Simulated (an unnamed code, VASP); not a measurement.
## Nb: VASP beside the unnamed code

INCAR

```
PREC     = Accurate       # precision mode
ENCUT    = 500            # plane-wave cutoff, eV
EDIFF    = 1E-6           # SCF threshold, eV
ISMEAR   = -1             # smearing method
SIGMA    = 0.05           # smearing width, eV
LREAL    = F              # projectors in reciprocal space
LASPH    = T              # aspherical terms in the spheres
NELM     = 120            # most SCF steps
ALGO     = Normal         # electronic algorithm
ISIF     = 2              # what is computed and relaxed
LWAVE    = F              # write WAVECAR
LCHARG   = T              # write CHGCAR
GGA      = PS             # functional
LELF     = T              # ELF
LVHAR    = T            
NBANDS   = 12             # bands
GGA_COMPAT= F
```

File KPOINTS:

```
Automatic mesh
0
Gamma
  11 11 11
```

POSCAR

```
Nb
1.0
    0.0000000000      2.0304000000      2.1150000000
    2.0304000000      0.0000000000      2.1150000000
    2.0304000000      2.0304000000      0.0000000000
Nb
1
Direct
    0.0000000000      0.0000000000      0.0000000000
```

File input.yaml:

```yaml
crystal:
  lattice:
    - [0.0, 2.0304, 2.115]
    - [2.0304, 0.0, 2.115]
    - [2.0304, 2.0304, 0.0]
  atoms:
    - { symbol: Nb, position: [0.0, 0.0, 0.0] }
kpoints:
  mp_grid: { grid: [11, 11, 11] }
scf:
  occupations: { method: fermi_dirac, width: 0.05 }
hamiltonian:
  xc: pbesol
  pseudopotentials: { kind: all_electron, lapw: { basis_error: 0.001 } }
output:
  forces: true
  stress: true
  eigenvalues: true
```

Change from the starting cell: strain_xy = -0.04.

Alike in both runs: task single point; functional PBEsol; k mesh 11 × 11 × 11; occupations fermi-dirac, width 0.05 eV; no spin polarisation.

|  | VASP | unnamed code |
| --- | --- | --- |
| version | VASP 6.6.1 | unnamed code |
| potentials or method | VASP PAW PBE potentials, release 64 (Nb_sv), cutoff 500 eV | all-electron LAPW, scalar-relativistic |

```csv
,VASP,unnamed code,unnamed code less VASP
gap on the k mesh at the Fermi level (eV),none,none,-
pressure (GPa),6.1,6.5,+0.36
"traceless stress, the component that is largest in VASP (GPa)",7.40,7.44,+0.037
```

VASP's potentials were made for PBE, not for PBEsol. A gap of «none» marks a metal or a gap that the smearing closes. The unnamed code ran all-electron here, and VASP with PAW potentials.

Time and hardware:

|  | VASP | unnamed code |
| --- | --- | --- |
| wall time | not given | 7.5 s |
| run on | 1 core | 1 thread |
| processor | Intel Xeon 8259CL | AMD EPYC 7R13 (Zen 3) |
| launch command | `mpirun -np 1 vasp_std > vasp.out` | `dft run input.yaml --threads 1 --pin off --max-ram 3072MiB --backend cpu --events-out ev --progress --plain --runs-dir out` |

Each run was timed once on a shared host, so it is rough. A time includes anything else that the run computed. The unnamed code was a development build. These times show the scale of the cost.
